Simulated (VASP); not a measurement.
# SiGe2 (P6/mmm) in VASP: single point with PBE

Aim: the single point of SiGe2 with PBE.

Everything below comes from runs of VASP 6.6.1. Logs are shortened: lines on timing, memory, paths and dates and some standing lists are left out, and cuts for length are marked.

### Step 1. The cell of the first run

Symmetry: P6/mmm, No. 191, hexagonal system. The conventional cell has a = 3.094 Å, b = 3.094 Å, c = 6.368 Å, α = 90.00°, β = 90.00°, γ = 120.00°. Si (site symmetry 6/mmm) has 2 Ge at 2.23 Å within 2.9 Å. Ge (site symmetry 6mm) has 1 Ge at 1.92 Å and 1 Si at 2.23 Å within 2.5 Å.

The cell was generated, and may not be a known phase.

### Step 2. Single point, PBE

INCAR reads:

```
SYSTEM = SiGe2
  ALGO = Normal
  EDIFF = 1E-6
  ENCUT = 500
  GGA = PE
  GGA_COMPAT = .FALSE.
  ISIF = 2
  ISMEAR = 0
  LASPH = .TRUE.
  LCHARG = .FALSE.
  LREAL = .FALSE.
  LWAVE = .FALSE.
  NBANDS = 23
  NELM = 120
  PREC = Accurate
  SIGMA = 0.1
```

KPOINTS reads:

```
k-points
0
G
  6 6 4
  0 0 0
```

POSCAR reads:

```
SiGe2
1.0
    3.0938919000      0.0000000000      0.0000000000
   -1.5469459500      2.6793889800      0.0000000000
    0.0000000000      0.0000000000      6.3676525900
Si Ge
1 2
Direct
    0.0000000000      0.0000000000      0.0000000000
    0.0000000000      0.0000000000      0.3494276400
    0.0000000000      0.0000000000      0.6505723600
```

Potentials or basis: VASP PAW PBE potentials, release 64 (Si, Ge_d).

The run is started by

```sh
> cat potpaw_PBE.64/Si/POTCAR potpaw_PBE.64/Ge_d/POTCAR > POTCAR
> mpirun -np 1 vasp_std > vasp.out
```

OUTCAR:

```text
SYSTEM = SiGe2
   EDIFF = 1E-6
   ENCUT = 500
   GGA = PE
   ISIF = 2
   ISMEAR = 0
   LASPH = .TRUE.
   LREAL = .FALSE.
   NELM = 120
   PREC = Accurate

 ion  position               nearest neighbor table
   1  0.000  0.000  0.000-   2 2.23   3 2.23
   2  0.000  0.000  0.349-   3 1.92   1 2.23
   3  0.000  0.000  0.651-   2 1.92   1 2.23

  LATTYP: Found a hexagonal cell.
 ALAT       =     3.0938919000
 C/A-ratio  =     2.0581367403

  Lattice vectors:

 A1 = (   3.0938919000,   0.0000000000,   0.0000000000)
 A2 = (  -1.5469459500,   2.6793889800,   0.0000000000)
 A3 = (   0.0000000000,   0.0000000000,   6.3676525900)

Analysis of symmetry for initial positions (statically):
=====================================================================
 Subroutine PRICEL returns:
 Original cell was already a primitive cell.

 Routine SETGRP: Setting up the symmetry group for a
 hexagonal supercell.

 Subroutine GETGRP returns: Found 24 space group operations
 (whereof 24 operations were pure point group operations)
 out of a pool of 24 trial point group operations.

The static configuration has the point symmetry D_6h.

Analysis of symmetry for dynamics (positions and initial velocities):
=====================================================================
 Subroutine PRICEL returns:
 Original cell was already a primitive cell.

 Routine SETGRP: Setting up the symmetry group for a
 hexagonal supercell.

 Subroutine GETGRP returns: Found 24 space group operations
 (whereof 24 operations were pure point group operations)
 out of a pool of 24 trial point group operations.

The dynamic configuration has the point symmetry D_6h.

 Subroutine INISYM returns: Found 24 space group operations
 (whereof 24 operations are pure point group operations),
 and found     1 'primitive' translations

----------------------------------------------------------------------------------------

                                     Primitive cell

  volume of cell :      52.7862

  direct lattice vectors                    reciprocal lattice vectors
     3.093891900  0.000000000  0.000000000     0.323217498  0.186609710  0.000000000
    -1.546945950  2.679388980  0.000000000     0.000000000  0.373219420  0.000000000
     0.000000000  0.000000000  6.367652590     0.000000000  0.000000000  0.157043743

  length of vectors
     3.093891900  3.093891898  6.367652590     0.373219419  0.373219420  0.157043743

  position of ions in fractional coordinates (direct lattice)
     0.000000000  0.000000000  0.000000000
     0.000000000  0.000000000  0.349427640
     0.000000000  0.000000000  0.650572360

  ion indices of the primitive-cell ions
   primitive index   ion index
                 1           1
                 2           2
                 3           3

----------------------------------------------------------------------------------------

 KPOINTS: k-points

Automatic generation of k-mesh.
 Grid dimensions read from file:
 generate k-points for:    6    6    4

 Generating k-lattice:

  Cartesian coordinates                     Fractional coordinates (reciprocal lattice)
     0.053869583  0.031101618  0.000000000     0.166666667 -0.000000000  0.000000000
     0.000000000  0.062203237  0.000000000     0.000000000  0.166666667  0.000000000
     0.000000000  0.000000000  0.039260936     0.000000000  0.000000000  0.250000000

  Length of vectors
     0.062203237  0.062203237  0.039260936

  Shift w.r.t. Gamma in fractional coordinates (k-lattice)
     0.000000000  0.000000000  0.000000000

 Subroutine IBZKPT returns following result:
 ===========================================

 Found     21 irreducible k-points:

 Following reciprocal coordinates:
            Coordinates               Weight
  0.000000  0.000000  0.000000      1.000000
  0.166667  0.000000  0.000000      6.000000
  0.333333 -0.000000  0.000000      6.000000
  0.500000 -0.000000  0.000000      3.000000
  0.166667  0.166667  0.000000      6.000000
  0.333333  0.166667  0.000000     12.000000
[... 13 lines left out ...]
  0.333333  0.166667  0.500000     12.000000
  0.333333  0.333333  0.500000      2.000000
   k-points           NKPTS =     21   k-points in BZ     NKDIM =     21   number of bands    NBANDS=     23
   number of dos      NEDOS =    301   number of ions     NIONS =      3
   total plane-waves  NPLWV =  27648
   dimension x,y,z NGX =    24 NGY =   24 NGZ =   48
   dimension x,y,z NGXF=    48 NGYF=   48 NGZF=   96
   ions per type =               1   2
   NGX,Y,Z   is equivalent  to a cutoff of  12.90, 12.90, 12.53 a.u.
   NGXF,Y,Z  is equivalent  to a cutoff of  25.79, 25.79, 25.06 a.u.
 SYSTEM =  SiGe2
   PREC   = accura    normal or accurate (medium, high low for compatibility)
   ISTART =      0    job   : 0-new  1-cont  2-samecut
   ICHARG =      2    charge: 1-file 2-atom 10-const
   ISPIN  =      1    spin polarized calculation?
   LNONCOLLINEAR =      F non collinear calculations
   LSORBIT =      F    spin-orbit coupling
   LASPH  =      T    aspherical Exc in radial PAW
   ENCUT  =  500.0 eV  36.75 Ry    6.06 a.u.   5.64  5.64 11.61*2*pi/ulx,y,z
   NELM   =    120;   NELMIN=  2; NELMDL= -5     # of ELM steps
   EDIFF  = 0.1E-05   stopping-criterion for ELM
   LREAL  =      F    real-space projection
   EDIFFG = 0.1E-04   stopping-criterion for IOM
   NSW    =      0    number of steps for IOM
   IBRION =     -1    ionic relax: 0-MD 1-quasi-New 2-CG
   NFREE  =      0    steps in history (QN), initial steepest desc. (CG)
   ISIF   =      2    stress and relaxation
   ISYM   =      2    0-nonsym 1-usesym 2-fastsym
   POTIM  = 0.5000    time-step for ionic-motion
   TEBEG  =    0.0;   TEEND  =   0.0 temperature during run
   PSTRESS=    0.0 pullay stress
   NELECT =      32.0000    total number of electrons
   NUPDOWN=      -1.0000    fix difference up-down
   EMIN   =  10.00;   EMAX   =-10.00  energy-range for DOS
   EFERMI =   0.00;   METHOD = LEGACY
   ISMEAR =     0;   SIGMA  =   0.10  broadening in eV -4-tet -1-fermi 0-gaus
   EFERMI_NEDOS =   21; number of points for ismear=-14 and -15
   IALGO  =     38    algorithm
   IMIX   =      4    mixing-type and parameters
     AMIX     =   0.40;   BMIX     =  1.00
     AMIX_MAG =   1.60;   BMIX_MAG =  1.00
  volume/ion in A,a.u.               =      17.60       118.74
  Fermi-wavevector in a.u.,A,eV,Ry     =   1.385537  2.618285 26.119271  1.919712
  Thomas-Fermi vector in A             =   2.509938
   LORBIT       =      0    0 simple, 1 ext, 2 COOP (PROOUT), +10 PAW based schemes
   GGA     = PE    functional components
   LHFCALC =     F    Hartree Fock is set to
   AEXX    =    0.0000 exact exchange contribution
   IVDW    =     0    specifies the selected vdW correction
   LEPSILON=     F    determine dielectric tensor
   LRPA    =     F    only Hartree local field effects (RPA)
 non-spin polarized calculation
 Gauss-broadening in eV      SIGMA  =   0.10
  energy-cutoff  :      500.00
  volume of cell :       52.79
 maximum number of plane-waves:      1356
 NGX is ok and might be reduce to    24

 number of electron      31.9999967 magnetization

 Free energy of the ion-electron system (eV)
  ---------------------------------------------------
  ext. energy  EPLUGINS =         0.00000000
  ---------------------------------------------------
  free energy    TOTEN  =        -9.71731628 eV

  energy without entropy =       -9.70982801  energy(sigma->0) =       -9.71357214

 E-fermi :   7.3567     XC(G=0): -11.0763

 val. band max:        7.3151765626   @ k =   0.1667   0.1667   0.0000
 cond. band min:       7.4292754551   @ k =   0.1667   0.1667   0.0000
 fundamental gap:      0.1140988925
 Fermi energy:         7.3567354714

 k-point     1 :       0.0000    0.0000    0.0000
  band No.  band energies     occupation
      1     -18.6253      2.00000
      2     -18.0627      2.00000
      3     -18.0627      2.00000
      4     -17.7761      2.00000
      5     -17.7761      2.00000
      6     -17.6861      2.00000
[... 15 lines left out ...]
     22      15.4872      0.00000
     23      17.2494      0.00000

 k-point     2 :       0.1667    0.0000    0.0000
  band No.  band energies     occupation
      1     -18.6212      2.00000
      2     -18.0753      2.00000
      3     -18.0656      2.00000
      4     -17.7789      2.00000
      5     -17.7588      2.00000
      6     -17.6880      2.00000
[... 15 lines left out ...]
     22      14.8142      0.00000
     23      17.7198      0.00000

 k-point     3 :       0.3333   -0.0000    0.0000
  band No.  band energies     occupation
      1     -18.6131      2.00000
      2     -18.1000      2.00000
      3     -18.0713      2.00000
      4     -17.7849      2.00000
      5     -17.7241      2.00000
      6     -17.6927      2.00000
[... 15 lines left out ...]
     22      13.0319      0.00000
     23      16.1485      0.00000

 k-point     4 :       0.5000   -0.0000    0.0000
  band No.  band energies     occupation
      1     -18.6091      2.00000
      2     -18.1122      2.00000
      3     -18.0742      2.00000
      4     -17.7882      2.00000
      5     -17.7066      2.00000
      6     -17.6954      2.00000
[... 15 lines left out ...]
     22      12.4761      0.00000
     23      15.6886      0.00000

 k-point     5 :       0.1667    0.1667    0.0000
  band No.  band energies     occupation
      1     -18.6151      2.00000
      2     -18.0915      2.00000
      3     -18.0724      2.00000
      4     -17.7780      2.00000
      5     -17.7381      2.00000
      6     -17.6865      2.00000
[... 356 lines left out ...]
 k-point    19 :       0.1667    0.1667    0.5000
  band No.  band energies     occupation
      1     -18.6112      2.00000
      2     -18.0912      2.00000
      3     -18.0723      2.00000
      4     -17.7779      2.00000
      5     -17.7381      2.00000
      6     -17.6866      2.00000
[... 15 lines left out ...]
     22      16.9460      0.00000
     23      17.0204      0.00000

 k-point    20 :       0.3333    0.1667    0.5000
  band No.  band energies     occupation
      1     -18.6052      2.00000
      2     -18.1055      2.00000
      3     -18.0806      2.00000
      4     -17.7741      2.00000
      5     -17.7206      2.00000
      6     -17.6834      2.00000
[... 15 lines left out ...]
     22      15.5413      0.00000
     23      16.5388      0.00000

 k-point    21 :       0.3333    0.3333    0.5000
  band No.  band energies     occupation
      1     -18.6031      2.00000
      2     -18.0969      2.00000
      3     -18.0969      2.00000
      4     -17.7438      2.00000
      5     -17.7438      2.00000
      6     -17.6589      2.00000
[... 15 lines left out ...]
     22      12.8233      0.00000
     23      19.1176      0.00000

------------------------ aborting loop because EDIFF is reached ----------------------------------------

  FORCE on cell =-STRESS in cart. coord.  units (eV):
  Direction    XX          YY          ZZ          XY          YZ          ZX
  --------------------------------------------------------------------------------------
  -------------------------------------------------------------------------------------
  Total       -3.6443444     -3.6443444     35.4895950      0.0000000      0.0000000     -0.0000000
  in kB     -110.6139065   -110.6139063   1077.1876436      0.0000000      0.0000000     -0.0000000
  external PRESSURE =     285.3199436 kB  Pullay stress =       0.0000000 kB

 VOLUME and BASIS-vectors are now :
 -----------------------------------------------------------------------------
  energy-cutoff  :      500.00
  volume of cell :       52.79
      direct lattice vectors                 reciprocal lattice vectors
     3.093891900  0.000000000  0.000000000     0.323217498  0.186609710  0.000000000
    -1.546945950  2.679388980  0.000000000     0.000000000  0.373219420  0.000000000
     0.000000000  0.000000000  6.367652590     0.000000000  0.000000000  0.157043743

 POSITION                                       TOTAL-FORCE (eV/Angst)
 -----------------------------------------------------------------------------------
      0.00000      0.00000      0.00000        -0.000000     -0.000000      0.000000
      0.00000      0.00000      2.22503         0.000000      0.000000    -10.720175
      0.00000      0.00000      4.14262         0.000000     -0.000000     10.720175
 -----------------------------------------------------------------------------------
    total drift:                                0.000000      0.000000      0.000000

  FREE ENERGIE OF THE ION-ELECTRON SYSTEM (eV)
  ---------------------------------------------------
  free  energy   TOTEN  =        -9.7173162770 eV

  energy  without entropy=       -9.7098280082  energy(sigma->0) =       -9.71357214
```

It took 16 s on 1 thread of Intel Xeon Platinum 8259CL at 2.50GHz (Skylake/Cascade Lake), shared host; peak memory 0.17 GiB.

Results:

```
Free energy            : -9.7173 eV
Pressure               : 28.5 GPa
Largest force          : 10.720 eV/Å
Band gap on the k mesh : zero (bands 16 and 17 overlap by 7.25 eV)
```

Forces on the atoms (eV/Å):
```
Si    0.000   0.000   0.000
Ge    0.000   0.000 -10.720
Ge    0.000   0.000  10.720
```

Caveat: the k points lie up to 0.39 Å⁻¹ apart, too coarse for converged energies and pressures of a metal; forces of over 1 eV/Å act on the atoms, so gaps and moduli don't describe the material at rest.

The gap in the log of VASP goes by the Fermi energy; the results here count the filled bands.